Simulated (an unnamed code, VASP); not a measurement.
Ru: VASP beside the unnamed code

```
Ru
1.0
     2.70238    0.00000    0.00000
    -1.35119    2.34033    0.00000
     0.00000    0.00000    4.26602
Ru
2
Cartesian
  0.0000 1.5602 1.0665
  1.3512 0.7801 3.1995
```

Alike in both runs: functional r2SCAN; k mesh 18 × 18 × 10; occupations gaussian, width 0.1 eV; no spin polarisation.

The unnamed code relaxed the structure, and its values are those at the end. VASP's run is a single point on that final structure, the one shown.

|  | VASP | unnamed code |
| --- | --- | --- |
| version | VASP 6.6.1 | unnamed code |
| potentials or method | VASP PAW PBE potentials, release 64 (Ru_pv) | scalar-relativistic, plane waves, PAW |
| plane-wave cutoff (eV) | 520 | 500 |
| valence electrons in the cell | 28 | 32 |

|  | VASP | unnamed code | unnamed code less VASP |
| --- | --- | --- | --- |
| gap on the k mesh at the Fermi level (eV) | none | none | - |
| pressure (GPa) | 1.5 | 0.0 | -1.54 |

VASP's potentials were made for PBE, not for r2SCAN. A gap of «none» marks a metal or a gap that the smearing closes. The functional is the same, so the differences come from potentials, cutoffs and numerics. VASP's potentials hold 28 valence electrons a cell and the unnamed code's 32, so a difference there can come from the potentials and not from the codes.

Cost of the runs:

|  | VASP | unnamed code |
| --- | --- | --- |
| wall time | not given | 21 s |
| run on | 1 core | 1 thread |
| processor | Intel Xeon 6975P-C (Granite Rapids) | virtual AMD Turin (Zen 5) |
| launch command | `mpirun -np 1 vasp_std > vasp.out` | `dft run input.yaml --threads 1 --pin off --max-ram 2560MiB --backend cpu --events-out ev --progress --plain --runs-dir out` |

Each time is that of a single run on a shared host, so it is rough. The unnamed code's time covers its whole relaxation, of 4 steps. The unnamed code was a development build. These times show the scale of the cost.
